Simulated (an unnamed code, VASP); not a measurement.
Two plane-wave programs on K

```
K
1.0
     4.73266    0.00000    0.00000
    -2.36633    4.09860    0.00000
     0.00000    0.00000    7.62903
K
2
Direct
  0.33333 0.66667 0.75000
  0.66667 0.33333 0.25000
```

Alike in both runs: functional PBE; k mesh 10 × 10 × 6; occupations gaussian, width 0.05 eV; no spin polarisation.

The unnamed code relaxed the structure, and its values are those at the end. VASP's run is a single point on that final structure, the one shown.

|  | VASP | unnamed code |
| --- | --- | --- |
| version | VASP 6.6.1 | unnamed code |
| potentials or method | VASP PAW PBE potentials, release 64 (K_sv) | scalar-relativistic, plane waves, PAW |
| plane-wave cutoff (eV) | 520 | 420 |
| valence electrons in the cell | 18 | 18 |

|  | VASP | unnamed code | unnamed code less VASP |
| --- | --- | --- | --- |
| gap on the k mesh at the Fermi level (eV) | none | none | - |
| pressure (GPa) | 0.0 | 0.0 | +0.01 |

A gap of «none» marks a metal or a gap that the smearing closes.
